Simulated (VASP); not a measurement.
Crystal: KI.

```
K I
1.0
     0.00000    3.52455    3.52455
     3.52455    0.00000    3.52455
     3.52455    3.52455    0.00000
K I
1 1
Cartesian
  0.0000 0.0000 0.0000
  3.5246 3.5246 3.5246
```

| Item | Value |
| --- | --- |
| Program | VASP 6.6.1 |
| Task | relaxation of cell and atoms |
| Functional | PBE |
| Potentials or basis | VASP PAW PBE potentials, release 64 (K_sv, I) |
| Cutoff | 500 eV |
| k mesh | 6 × 6 × 6 |
| Occupations | gaussian, width 0.02 eV |
| Spin | no spin polarisation |

At the start: pressure 0.7 GPa; volume 43.78 Å³/atom.

Problem. Where does the relaxation end?

Solution. Over 4 steps the energy falls by 5.5 meV/atom and the volume is 46.42 Å³/atom (+6.0 %); space group Fm-3m (No. 225, to 0.1 Å) before and after.

Step by step:
```tsv
step	energy change (eV)	largest force (eV/Å)	pressure (GPa)	volume (Å³)
1	0.0000	0.0000	0.71	87.57
2	-0.0080	0.0000	0.35	90.04
3	-0.0108	0.0000	-0.05	93.27
4	-0.0109	0.0000	0.00	92.84
```

Final structure:
```cif
data_structure
_symmetry_space_group_name_H-M 'P 1'
_symmetry_Int_Tables_number 1
_cell_length_a 5.0825
_cell_length_b 5.0825
_cell_length_c 5.0825
_cell_angle_alpha 60.000
_cell_angle_beta 60.000
_cell_angle_gamma 60.000
_cell_volume 92.84
loop_
_atom_site_label
_atom_site_type_symbol
_atom_site_fract_x
_atom_site_fract_y
_atom_site_fract_z
_atom_site_occupancy
K1 K 0.00000 0.00000 0.00000 1
I1 I 0.50000 0.50000 0.50000 1
```

The PBE cell relaxation behind this (2 atoms in its input) took 54 s of wall time on one MPI rank of Intel Xeon 8481C. Launch command: `mpirun -np 1 vasp_std > vasp.out`. The host was shared with other jobs.
